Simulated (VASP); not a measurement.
Set up this calculation in VASP 6.6.1, as the native input.

```yaml
Task: electric field gradients
Functional: PBE
Potentials_or_basis: VASP PAW PBE potentials, release 64 (Mg)
Cutoff: 520 eV
k_mesh: 13 × 13 × 13
Occupations: fermi-dirac, width 0.05 eV
Spin: no spin polarisation
Dipole_correction: no
Further_INCAR_settings: ALGO = Normal; EDIFF = 1e-08; NBANDS = 7
```

The structure of Mg lies in POSCAR:

```
Mg
1.0
   -1.7798342930      1.7798342930      1.7798342930
    1.7798342930     -1.7798342930      1.7798342930
    1.7798342930      1.7798342930     -1.7798342930
Mg
1
Direct
    0.0000000000      0.0000000000      0.0000000000
```

This cell differs from its parent crystal: volume scaled by 0.98.

The input as run:

INCAR

```
SYSTEM = Mg
ALGO     = Normal         ! electronic algorithm
EDIFF    = 1E-8           ! SCF threshold, eV
ENCUT    = 520            ! plane-wave cutoff, eV
GGA      = PE             ! functional
ISIF     = 2              ! what is computed and relaxed
ISMEAR   = -1             ! smearing method
LASPH    = .True.         ! aspherical terms in the spheres
LCHARG   = .False.        ! write CHGCAR
LEFG     = .True.       
LREAL    = .False.        ! projectors in reciprocal space
LWAVE    = .False.        ! write WAVECAR
NBANDS   = 7              ! bands
NELM     = 100            ! most SCF steps
PREC     = Accurate       ! precision mode
SIGMA    = 0.05           ! smearing width, eV
```

KPOINTS

```
k-points
0
Gamma
  13 13 13
  0 0 0
```

Potentials or basis: VASP PAW PBE potentials, release 64 (Mg).

Launch:

```console
$ cat potpaw_PBE.64/Mg/POTCAR > POTCAR
$ mpirun -np 1 vasp_std > vasp.out
```

Results of the run:

| Quantity | Value |
| --- | --- |
| Pressure | 0.6 GPa |
| Band gap on the k mesh | zero (band 1 reaches 5.28 eV, above the bottom of band 2 at 1.94 eV) |

Caveat: without QUAD_EFG the Cq values of the log hold for a quadrupole moment of 1 mb, not for the nuclei.

Wall time 16 s on 1 thread of Intel Xeon 8259CL (shared host), peak memory 0.14 GiB.
